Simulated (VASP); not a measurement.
A run of VASP 6.6.1 is set up as follows.

The input INCAR:

```
ALGO = Normal
EDIFF = 1E-6
ENCUT = 600
GGA = PE
GGA_COMPAT = F
ISIF = 2
ISMEAR = 0
LASPH = T
LCHARG = T
LELF = T
LREAL = F
LVHAR = T
LWAVE = F
NBANDS = 22
NELM = 120
PREC = Accurate
SIGMA = 0.1
```

Contents of KPOINTS:

```
k-points
0
Gamma
  4 4 4
```

Contents of POSCAR:

```
Be6Ge
1.0
    4.8987889500      0.0000000000      0.0000000000
    0.0000000000      4.8987889500      0.0000000000
    0.0000000000      0.0000000000      4.8987889500
Be Ge
6 1
Direct
    0.8023325607      0.5000000000      0.5000000000
    0.1976674393      0.5000000000      0.5000000000
    0.5000000000      0.5000000000      0.8023325607
    0.5000000000      0.5000000000      0.1976674393
    0.5000000000      0.1976674393      0.5000000000
    0.5000000000      0.8023325607      0.5000000000
    0.0000000000      0.0000000000      0.0000000000
```

Potentials or basis: VASP PAW PBE potentials, release 64 (Be, Ge_d).

Run with:

```console
$ cat potpaw_PBE.64/Be/POTCAR potpaw_PBE.64/Ge_d/POTCAR > POTCAR
$ mpirun -np 1 vasp_std > vasp.out
```

Problem. Estimate the largest force.

Solution. 0.038 eV/Å.

Problem. Predict the band gap on the k mesh.

Solution. Zero (bands 13 and 14 overlap by 1.09 eV).

Problem. Predict the pressure.

Solution. 0.1 GPa.

Forces in eV/Å, atoms in the order of the input:
```
Be   0.038  0.000  0.000
Be  -0.038  0.000  0.000
Be   0.000  0.000  0.038
Be   0.000  0.000 -0.038
Be   0.000 -0.038  0.000
Be   0.000  0.038  0.000
Ge   0.000  0.000  0.000
```

The PBE single point behind this (7 atoms in its input) took 45 s of wall time on one MPI rank of Intel Xeon 8481C. The host was shared with other jobs, which can slow a run.
